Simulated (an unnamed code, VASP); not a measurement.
**One calculation of CaPd, two programs**

INCAR

```
ALGO     = Normal         # electronic algorithm
EDIFF    = 1E-6           # SCF threshold, eV
ENCUT    = 520            # plane-wave cutoff, eV
GGA      = CA             # functional
ISIF     = 2              # what is computed and relaxed
ISMEAR   = 0              # smearing method
LASPH    = T              # aspherical terms in the spheres
LCHARG   = F              # write CHGCAR
LREAL    = F              # projectors in reciprocal space
LWAVE    = F              # write WAVECAR
NBANDS   = 17             # bands
NELM     = 60             # most SCF steps
PREC     = Accurate       # precision mode
SIGMA    = 0.1            # smearing width, eV
```

File KPOINTS:

```
k-points
0
Gamma
  6 6 6
```

File POSCAR:

```
CaPd
1.0
    3.5266000000     -0.0736600000     -0.0607900000
   -0.0736600000      3.5329100000      0.0003500000
   -0.0607900000      0.0003500000      3.4657800000
Ca Pd
1 1
Direct
    0.0102849256      0.9841763360      0.0334200931
    0.5180900000      0.5085300000      0.4908600000
```

Input for the unnamed code:

```yaml
crystal:
  lattice:
    - [3.5266, -0.07366, -0.06079]
    - [-0.07366, 3.53291, 0.00035]
    - [-0.06079, 0.00035, 3.46578]
  atoms:
    - { symbol: Ca, position: [0.010284925643325135, 0.9841763360488371, 0.03342009311388508] }
    - { symbol: Pd, position: [0.51809, 0.50853, 0.49086] }
basis:
  ecutwfc: 540.0
  xc_grid: 2
kpoints:
  mp_grid:
    grid: [6, 6, 6]
hamiltonian:
  xc: lda
scf:
  convergence:
    dr2_threshold: 1.0e-09
  occupations:
    method: gaussian
    width: 0.1
output:
  forces: true
  stress: true
```

Alike in both runs: task single point; functional LDA; k mesh 6 × 6 × 6; occupations gaussian, width 0.1 eV; no spin polarisation.

|  | VASP | unnamed code |
| --- | --- | --- |
| version | VASP 6.6.1 | unnamed code |
| potentials or method | VASP PAW LDA potentials, release 64 (Ca_sv, Pd), cutoff 520 eV | plane waves, PAW |
| valence electrons in the cell | 20 | 28 |

```csv
,VASP,unnamed code,unnamed code less VASP
pressure (GPa),-3.8,-4.1,-0.26
"traceless stress, the component that is largest in VASP (GPa)",1.08,1.05,-0.025
rms of the force components (eV/Å),0.214,0.208,-0.0057
```

LDA's correlation is that of Perdew and Zunger in VASP and of Perdew and Wang (1992) in the unnamed code. Atom by atom the forces differ by 0.006 eV/Å (rms over components). VASP's potentials hold 20 valence electrons a cell and the unnamed code's 28, so a difference there can come from the potentials and not from the codes. The unnamed code's warnings: stress scf threshold loose.
